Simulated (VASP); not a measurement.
# HoAuF4 (P6/mmm) in VASP: single point with PBE

Aim: the single point of HoAuF4 with PBE.

Program: VASP 6.6.1. These are calculated values, not measurements. Logs are shortened: lines on timing, memory, paths and dates and some standing lists are left out, and cuts for length are marked.

## (1) The cell of the first run

The structure is hexagonal, space group P6/mmm (No. 191). Conventional cell: a = 3.875 Å, b = 3.875 Å, c = 5.964 Å, α = 90.00°, β = 90.00°, γ = 120.00°. Within 3.4 Å of Ho (site symmetry 6/mmm) lie 12 F at 2.55 Å and 2 Au at 2.98 Å. Au (site symmetry 6/mmm) has 12 F at 2.85 Å and 2 Ho at 2.98 Å and 6 Au at 3.87 Å within 3.9 Å. F (site symmetry 3m) has 4 F at 2.24 to 2.43 Å and 3 Ho at 2.55 Å and 3 Au at 2.85 Å within 3.0 Å.

The cell was built from a structure type or drawn by symmetry, and may not be a known phase.

## (2) Single point, PBE

The input, INCAR:

```
PREC = Accurate
ENCUT = 600
EDIFF = 1E-6
ISMEAR = 0
SIGMA = 0.15
LREAL = F
LASPH = T
NELM = 200
ALGO = Normal
ISIF = 2
LWAVE = F
LCHARG = T
GGA = PE
LELF = T
LVHAR = T
NBANDS = 33
GGA_COMPAT = F
LMAXMIX = 6
```

The input, KPOINTS:

```
regular mesh
0
Gamma
  4 4 2
```

The input, POSCAR:

```
HoAuF4
1.0
    3.8746465241      0.0000000000      0.0000000000
   -1.9373232620      3.3555423206      0.0000000000
    0.0000000000      0.0000000000      5.9639042034
Ho Au F
1 1 4
Direct
    0.0000000000      0.0000000000      0.0000000000
    0.0000000000      0.0000000000      0.5000000000
    0.3333333333      0.6666666667      0.7963176637
    0.3333333333      0.6666666667      0.2036823363
    0.6666666667      0.3333333333      0.7963176637
    0.6666666667      0.3333333333      0.2036823363
```

Potentials or basis: VASP PAW PBE potentials, release 64 (Ho_3, Au, F), 4f in core.

Started as:

```bash
$ cat potpaw_PBE.64/Ho_3/POTCAR potpaw_PBE.64/Au/POTCAR potpaw_PBE.64/F/POTCAR > POTCAR
$ mpirun -np 1 vasp_std > vasp.out
```

OUTCAR:

```text
PREC = Accurate
   ENCUT = 600
   EDIFF = 1E-6
   ISMEAR = 0
   LREAL = F
   LASPH = T
   NELM = 200
   ISIF = 2
   GGA = PE

 ion  position               nearest neighbor table
   1  0.000  0.000  0.000-   3 2.55   4 2.55   5 2.55   6 2.55   5 2.55   6 2.55   3 2.55   4 2.55
                             5 2.55   6 2.55   3 2.55   4 2.55   2 2.98   2 2.98
   2  0.000  0.000  0.500-   1 2.98   1 2.98
   3  0.333  0.667  0.796-   1 2.55   1 2.55   1 2.55
   4  0.333  0.667  0.204-   1 2.55   1 2.55   1 2.55
   5  0.667  0.333  0.796-   1 2.55   1 2.55   1 2.55
   6  0.667  0.333  0.204-   1 2.55   1 2.55   1 2.55

  LATTYP: Found a hexagonal cell.
 ALAT       =     3.8746465241
 C/A-ratio  =     1.5392124588

  Lattice vectors:

 A1 = (   3.8746465241,   0.0000000000,   0.0000000000)
 A2 = (  -1.9373232620,   3.3555423206,   0.0000000000)
 A3 = (   0.0000000000,   0.0000000000,   5.9639042034)

Analysis of symmetry for initial positions (statically):
=====================================================================
 Subroutine PRICEL returns:
 Original cell was already a primitive cell.

 Routine SETGRP: Setting up the symmetry group for a
 hexagonal supercell.

 Subroutine GETGRP returns: Found 24 space group operations
 (whereof 24 operations were pure point group operations)
 out of a pool of 24 trial point group operations.

The static configuration has the point symmetry D_6h.

Analysis of symmetry for dynamics (positions and initial velocities):
=====================================================================
 Subroutine PRICEL returns:
 Original cell was already a primitive cell.

 Routine SETGRP: Setting up the symmetry group for a
 hexagonal supercell.

 Subroutine GETGRP returns: Found 24 space group operations
 (whereof 24 operations were pure point group operations)
 out of a pool of 24 trial point group operations.

The dynamic configuration has the point symmetry D_6h.

 Subroutine INISYM returns: Found 24 space group operations
 (whereof 24 operations are pure point group operations),
 and found     1 'primitive' translations

----------------------------------------------------------------------------------------

                                     Primitive cell

  volume of cell :      77.5399

  direct lattice vectors                    reciprocal lattice vectors
     3.874646524  0.000000000  0.000000000     0.258088059  0.149007210  0.000000000
    -1.937323262  3.355542321  0.000000000     0.000000000  0.298014420  0.000000000
     0.000000000  0.000000000  5.963904203     0.000000000  0.000000000  0.167675396

  length of vectors
     3.874646524  3.874646524  5.963904203     0.298014420  0.298014420  0.167675396

  position of ions in fractional coordinates (direct lattice)
     0.000000000  0.000000000  0.000000000
     0.000000000  0.000000000  0.500000000
     0.333333333  0.666666667  0.796317664
     0.333333333  0.666666667  0.203682336
     0.666666667  0.333333333  0.796317664
     0.666666667  0.333333333  0.203682336

  ion indices of the primitive-cell ions
   primitive index   ion index
                 1           1
                 2           2
                 3           3
                 4           4
                 5           5
                 6           6

----------------------------------------------------------------------------------------

 KPOINTS: regular mesh

Automatic generation of k-mesh.
 Grid dimensions read from file:
 generate k-points for:    4    4    2

 Generating k-lattice:

  Cartesian coordinates                     Fractional coordinates (reciprocal lattice)
     0.064522015  0.037251803  0.000000000     0.250000000  0.000000000  0.000000000
     0.000000000  0.074503605  0.000000000     0.000000000  0.250000000  0.000000000
     0.000000000  0.000000000  0.083837698     0.000000000  0.000000000  0.500000000

  Length of vectors
     0.074503605  0.074503605  0.083837698

  Shift w.r.t. Gamma in fractional coordinates (k-lattice)
     0.000000000  0.000000000  0.000000000

 Subroutine IBZKPT returns following result:
 ===========================================

 Found      8 irreducible k-points:

 Following reciprocal coordinates:
            Coordinates               Weight
  0.000000  0.000000  0.000000      1.000000
  0.250000 -0.000000  0.000000      6.000000
  0.500000 -0.000000  0.000000      3.000000
  0.250000  0.250000  0.000000      6.000000
  0.000000  0.000000  0.500000      1.000000
  0.250000 -0.000000  0.500000      6.000000
  0.500000 -0.000000  0.500000      3.000000
  0.250000  0.250000  0.500000      6.000000
   k-points           NKPTS =      8   k-points in BZ     NKDIM =      8   number of bands    NBANDS=     33
   number of dos      NEDOS =    301   number of ions     NIONS =      6
   total plane-waves  NPLWV =  49152
   dimension x,y,z NGX =    32 NGY =   32 NGZ =   48
   dimension x,y,z NGXF=    64 NGYF=   64 NGZF=   96
   ions per type =               1   1   4
   NGX,Y,Z   is equivalent  to a cutoff of  13.73, 13.73, 13.38 a.u.
   NGXF,Y,Z  is equivalent  to a cutoff of  27.46, 27.46, 26.76 a.u.
 SYSTEM =  unknown system
   PREC   = accura    normal or accurate (medium, high low for compatibility)
   ISTART =      0    job   : 0-new  1-cont  2-samecut
   ICHARG =      2    charge: 1-file 2-atom 10-const
   ISPIN  =      1    spin polarized calculation?
   LNONCOLLINEAR =      F non collinear calculations
   LSORBIT =      F    spin-orbit coupling
   LASPH  =      T    aspherical Exc in radial PAW
   ENCUT  =  600.0 eV  44.10 Ry    6.64 a.u.   7.74  7.74 11.91*2*pi/ulx,y,z
   NELM   =    200;   NELMIN=  2; NELMDL= -5     # of ELM steps
   EDIFF  = 0.1E-05   stopping-criterion for ELM
   LREAL  =      F    real-space projection
   EDIFFG = 0.1E-04   stopping-criterion for IOM
   NSW    =      0    number of steps for IOM
   IBRION =     -1    ionic relax: 0-MD 1-quasi-New 2-CG
   NFREE  =      0    steps in history (QN), initial steepest desc. (CG)
   ISIF   =      2    stress and relaxation
   ISYM   =      2    0-nonsym 1-usesym 2-fastsym
   POTIM  = 0.5000    time-step for ionic-motion
   TEBEG  =    0.0;   TEEND  =   0.0 temperature during run
   PSTRESS=    0.0 pullay stress
   NELECT =      48.0000    total number of electrons
   NUPDOWN=      -1.0000    fix difference up-down
   EMIN   =  10.00;   EMAX   =-10.00  energy-range for DOS
   EFERMI =   0.00;   METHOD = LEGACY
   ISMEAR =     0;   SIGMA  =   0.15  broadening in eV -4-tet -1-fermi 0-gaus
   EFERMI_NEDOS =   21; number of points for ismear=-14 and -15
   IALGO  =     38    algorithm
   IMIX   =      4    mixing-type and parameters
     AMIX     =   0.40;   BMIX     =  1.00
     AMIX_MAG =   1.60;   BMIX_MAG =  1.00
  volume/ion in A,a.u.               =      12.92        87.21
  Fermi-wavevector in a.u.,A,eV,Ry     =   1.395233  2.636608 26.486125  1.946675
  Thomas-Fermi vector in A             =   2.518705
   LORBIT       =      0    0 simple, 1 ext, 2 COOP (PROOUT), +10 PAW based schemes
   GGA     = PE    functional components
   LHFCALC =     F    Hartree Fock is set to
   AEXX    =    0.0000 exact exchange contribution
   IVDW    =     0    specifies the selected vdW correction
   LEPSILON=     F    determine dielectric tensor
   LRPA    =     F    only Hartree local field effects (RPA)
 non-spin polarized calculation
 Gauss-broadening in eV      SIGMA  =   0.15
  energy-cutoff  :      600.00
  volume of cell :       77.54
 maximum number of plane-waves:      2621
 NGX is ok and might be reduce to    32
   NGX = 15   NGY = 15   NGZ = 23

 number of electron      48.0000012 magnetization

 Free energy of the ion-electron system (eV)
  ---------------------------------------------------
  ext. energy  EPLUGINS =         0.00000000
  ---------------------------------------------------
  free energy    TOTEN  =       -27.86697638 eV

  energy without entropy =      -27.86481021  energy(sigma->0) =      -27.86589329

 E-fermi :   2.1012     XC(G=0): -10.9939

 val. band max:        1.8491965639   @ k =   0.5000  -0.0000   0.5000
 cond. band min:       2.2596560589   @ k =   0.0000   0.0000   0.0000
 fundamental gap:      0.4104594950
 Fermi energy:         2.1012223594

 k-point     1 :       0.0000    0.0000    0.0000
  band No.  band energies     occupation
      1     -21.1154      2.00000
      2     -20.3002      2.00000
      3     -20.3002      2.00000
      4     -19.9527      2.00000
      5     -18.8513      2.00000
      6     -18.1416      2.00000
[... 25 lines left out ...]
     32      12.0636      0.00000
     33      14.2667      0.00000

 k-point     2 :       0.2500   -0.0000    0.0000
  band No.  band energies     occupation
      1     -20.9212      2.00000
      2     -20.9029      2.00000
      3     -20.3280      2.00000
      4     -19.1588      2.00000
      5     -18.9307      2.00000
      6     -18.3676      2.00000
[... 25 lines left out ...]
     32      11.7401      0.00000
     33      12.6638      0.00000

 k-point     3 :       0.5000   -0.0000    0.0000
  band No.  band energies     occupation
      1     -21.1898      2.00000
      2     -20.6454      2.00000
      3     -20.3557      2.00000
      4     -18.9932      2.00000
      5     -18.8155      2.00000
      6     -18.4770      2.00000
[... 25 lines left out ...]
     32      10.7763      0.00000
     33      12.3271      0.00000

 k-point     4 :       0.2500    0.2500    0.0000
  band No.  band energies     occupation
      1     -21.0432      2.00000
      2     -20.6576      2.00000
      3     -20.5955      2.00000
      4     -18.9086      2.00000
      5     -18.6494      2.00000
      6     -18.5394      2.00000
[... 25 lines left out ...]
     32      10.7310      0.00000
     33      11.2724      0.00000

 k-point     5 :       0.0000    0.0000    0.5000
  band No.  band energies     occupation
      1     -21.1378      2.00000
      2     -20.3004      2.00000
      3     -20.3004      2.00000
      4     -19.9230      2.00000
      5     -18.8729      2.00000
      6     -18.1324      2.00000
[... 25 lines left out ...]
     32      15.1675      0.00000
     33      15.1675      0.00000

 k-point     6 :       0.2500   -0.0000    0.5000
  band No.  band energies     occupation
      1     -20.9215      2.00000
      2     -20.9165      2.00000
      3     -20.3283      2.00000
      4     -19.1399      2.00000
      5     -18.9488      2.00000
      6     -18.3563      2.00000
[... 25 lines left out ...]
     32      11.6803      0.00000
     33      13.7640      0.00000

 k-point     7 :       0.5000   -0.0000    0.5000
  band No.  band energies     occupation
      1     -21.1880      2.00000
      2     -20.6597      2.00000
      3     -20.3560      2.00000
      4     -19.0064      2.00000
      5     -18.7991      2.00000
      6     -18.4660      2.00000
[... 25 lines left out ...]
     32      12.1212      0.00000
     33      12.7322      0.00000

 k-point     8 :       0.2500    0.2500    0.5000
  band No.  band energies     occupation
      1     -21.0410      2.00000
      2     -20.6720      2.00000
      3     -20.5949      2.00000
      4     -18.9235      2.00000
      5     -18.6361      2.00000
      6     -18.5271      2.00000
[... 25 lines left out ...]
     32      11.5500      0.00000
     33      11.8921      0.00000

------------------------ aborting loop because EDIFF is reached ----------------------------------------

  FORCE on cell =-STRESS in cart. coord.  units (eV):
  Direction    XX          YY          ZZ          XY          YZ          ZX
  --------------------------------------------------------------------------------------
  -------------------------------------------------------------------------------------
  Total       -0.1410199     -0.1410199     -0.1339033     -0.0000000     -0.0000000      0.0000000
  in kB       -2.9138394     -2.9138394     -2.7667904     -0.0000000     -0.0000000      0.0000000
  external PRESSURE =      -2.8648230 kB  Pullay stress =       0.0000000 kB

 VOLUME and BASIS-vectors are now :
 -----------------------------------------------------------------------------
  energy-cutoff  :      600.00
  volume of cell :       77.54
      direct lattice vectors                 reciprocal lattice vectors
     3.874646524  0.000000000  0.000000000     0.258088059  0.149007210  0.000000000
    -1.937323262  3.355542321  0.000000000     0.000000000  0.298014420  0.000000000
     0.000000000  0.000000000  5.963904203     0.000000000  0.000000000  0.167675396

 POSITION                                       TOTAL-FORCE (eV/Angst)
 -----------------------------------------------------------------------------------
      0.00000      0.00000      0.00000        -0.000000      0.000000      0.000000
      0.00000      0.00000      2.98195        -0.000000      0.000000      0.000000
     -0.00000      2.23703      4.74916        -0.000000     -0.000000     -0.009169
     -0.00000      2.23703      1.21474         0.000000      0.000000      0.009169
      1.93732      1.11851      4.74916        -0.000000     -0.000000     -0.009169
      1.93732      1.11851      1.21474         0.000000      0.000000      0.009169
 -----------------------------------------------------------------------------------
    total drift:                               -0.000000      0.000000      0.000000

  FREE ENERGIE OF THE ION-ELECTRON SYSTEM (eV)
  ---------------------------------------------------
  free  energy   TOTEN  =       -27.8669763798 eV

  energy  without entropy=      -27.8648102059  energy(sigma->0) =      -27.86589329
```

Run time: 37 s. Hardware: 1 thread of Intel Xeon Platinum 8259CL at 2.50GHz (Skylake/Cascade Lake), shared host; peak memory 0.22 GiB.

Results:

* Free energy: -27.8670 eV
* Pressure: -0.3 GPa
* Largest force: 0.009 eV/Å
* Band gap on the k mesh: 0.41 eV (least direct gap 0.58 eV)

Forces in eV/Å, atoms in the order of the input:
```
Ho   0.000  0.000  0.000
Au   0.000  0.000  0.000
F    0.000  0.000 -0.009
F    0.000  0.000  0.009
F    0.000  0.000 -0.009
F    0.000  0.000  0.009
```

Levels at points of the mesh, in eV from the valence-band top:
| k point | band 20 | band 21 | band 22 | band 23 | band 24 | band 25 | band 26 | band 27 | band 28 | band 29 |
| --- | --- | --- | --- | --- | --- | --- | --- | --- | --- | --- |
| (0.00, 0.00, 0.00) | -0.98 | -0.98 | -0.63 | -0.17 | -0.17 | 0.41 | 6.89 | 7.09 | 7.09 | 7.58 |
| (0.50, 0.00, 0.00) | -0.81 | -0.74 | -0.30 | -0.26 | -0.18 | 1.98 | 6.74 | 6.87 | 7.20 | 7.75 |
| (0.00, 0.00, 0.50) | -0.89 | -0.89 | -0.78 | -0.09 | -0.09 | 1.77 | 3.86 | 7.08 | 7.08 | 7.37 |
| (0.50, 0.00, 0.50) | -0.80 | -0.72 | -0.46 | -0.26 | 0.00 | 2.64 | 4.19 | 6.15 | 7.04 | 7.60 |

Caveat: the k points lie up to 0.53 Å⁻¹ apart; spin-orbit coupling is left out, which moves the levels of the heavy elements; the 4f electrons are frozen in the core, so they carry no moment and show no levels. Spin polarisation is off, so any magnetic state and its effect on volume and gap are missing.
